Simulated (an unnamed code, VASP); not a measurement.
# Zn3In4O in VASP and in the unnamed code

```
Zn In O
1.0
     4.15831    2.40080    2.83027
    -4.15831    2.40080    2.83027
     0.00000   -4.80160    2.83027
Zn In O
3 4 1
Direct
  0.84367 0.23412 0.84367
  0.84367 0.84367 0.23412
  0.23412 0.84367 0.84367
  0.62060 0.62060 0.62060
  0.37513 0.99389 0.37513
  0.37513 0.37513 0.99389
  0.99389 0.37513 0.37513
  0.88398 0.88398 0.88398
```

Alike in both runs: functional PBE; k mesh 6 × 6 × 6; occupations gaussian, width 0.1 eV; no spin polarisation.

The unnamed code relaxed the structure, and its values are those at the end. VASP's run is a single point on that final structure, the one shown.

|  | VASP | unnamed code |
| --- | --- | --- |
| version | VASP 6.6.1 | unnamed code |
| potentials or method | VASP PAW PBE potentials, release 64 (Zn, In_d, O) | scalar-relativistic, plane waves, PAW |
| plane-wave cutoff (eV) | 520 | 420 |
| valence electrons in the cell | 94 | 94 |

```tsv
	VASP	unnamed code	unnamed code less VASP
gap on the k mesh at the Fermi level (eV)	none	none	-
pressure (GPa)	0.1	0.0	-0.13
rms of the force components (eV/Å)	0.018	0.003	-0.0151
```

A gap of «none» marks a metal or a gap that the smearing closes.

Time and hardware:

|  | VASP | unnamed code |
| --- | --- | --- |
| wall time | not given | 98 s |
| run on | 1 core | 1 thread |
| processor | Intel Xeon 8259CL | Intel Xeon 6975P-C (Granite Rapids) |
| launch command | `mpirun -np 1 vasp_std > vasp.out` | `dft run input.yaml --threads 1 --pin off --max-ram 2560MiB --backend cpu --events-out ev --progress --plain --runs-dir out` |

Each time is that of a single run on a shared host, so it is rough. The unnamed code's time covers its whole relaxation, of 6 steps. The unnamed code was a development build. These times show the scale of the cost.
